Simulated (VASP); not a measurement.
SnSe2, a slab with vacuum:

```
Sn Se
1.0
     3.95025    0.00000    0.00000
    -1.97512    3.42102    0.00000
     0.00000    0.00000   30.06503
Sn Se
1 2
Direct
  0.00000 0.00000 0.29935
  0.33333 0.66667 0.35042
  0.66667 0.33333 0.24828
```

This cell differs from its parent crystal: strain +3.0%.

Program: VASP 6.6.1. Alike in all runs: task single point; potentials or basis VASP PAW PBE potentials, release 64 (Sn_d, Se); no spin polarisation; cell as given.

Question: Order these runs on this cell by their band gap on the k mesh, lowest first.
A. level HSE06; k mesh 6 × 6 × 1; cutoff (eV) 400; smearing gaussian 0.01 eV; grid for exact exchange (PRECFOCK) Normal; share of exact exchange 0.25; screening parameter 0.2079 1/Å
B. level PBE; k mesh 12 × 12 × 1; cutoff (eV) 520; smearing fermi-dirac 0.02 eV
C. level r2SCAN; k mesh 12 × 12 × 1; cutoff (eV) 520; smearing gaussian 0.01 eV

Answer: B (0.94 eV), C (1.23 eV), A (1.59 eV).

Caveats: spin-orbit coupling is left out, which moves the levels of the heavy elements.

A k mesh can miss the band edges.

Cost: 3 timed runs behind this (inputs of 3 atoms) needed 4 to 23 min of wall time each, on one MPI rank of Intel Xeon Platinum 8259CL (Skylake/Cascade Lake) or Intel Xeon Platinum 8375C (Ice Lake). The hosts were shared with other jobs.
